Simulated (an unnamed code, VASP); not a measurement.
## Two plane-wave programs on Ta2N

```
CELL_PARAMETERS angstrom
2.91828 0.00000 0.00000
-1.45914 2.52731 0.00000
0.00000 0.00000 5.51284
ATOMIC_POSITIONS crystal
Ta 0.66667 0.33333 0.74491
Ta 0.33333 0.66667 0.25509
N 0.00000 0.00000 0.00000
```

Alike in both runs: task single point; functional PBE; k mesh 18 × 18 × 12; occupations gaussian, width 0.15 eV; no spin polarisation.

```csv
,VASP,unnamed code
version,VASP 6.6.1,unnamed code
potentials or method,"VASP PAW PBE potentials, release 64 (Ta_pv, N)","scalar-relativistic, plane waves, PAW"
plane-wave cutoff (eV),520,420
valence electrons in the cell,27,31
```

VASP gave:

* gap on the k mesh at the Fermi level (eV): none
* pressure (GPa): 4.1
* traceless stress, the component that is largest in VASP (GPa): -22.91
* rms of the force components (eV/Å): 0.424

**Question.** Which values does the unnamed code return?

**Answer.** gap on the k mesh at the Fermi level (eV): none; pressure (GPa): 3.7; traceless stress, the component that is largest in VASP (GPa): -22.98; rms of the force components (eV/Å): 0.403.

Atom by atom the forces differ by 0.020 eV/Å (rms over components). A gap of «none» marks a metal or a gap that the smearing closes. The functional is the same, so the differences come from potentials, cutoffs and numerics. VASP's potentials hold 27 valence electrons a cell and the unnamed code's 31, so a difference there can come from the potentials and not from the codes.

Spin-orbit coupling is off throughout.

Cost of the runs:

|  | VASP | unnamed code |
| --- | --- | --- |
| wall time | not given | 27 s |
| run on | 1 core | 1 thread |
| processor | Intel Xeon 6975P-C (Granite Rapids) | Intel Xeon Platinum 8259CL (Skylake/Cascade Lake) |
| launch command | `mpirun -np 1 vasp_std > vasp.out` | `dft run input.yaml --threads 1 --pin off --max-ram 2560MiB --backend cpu --events-out ev --progress --plain --runs-dir out` |

Each time is that of a single run on a shared host, so it is rough. A run may also have computed things that aren't shown. The unnamed code was a development build. These times show the scale of the cost.
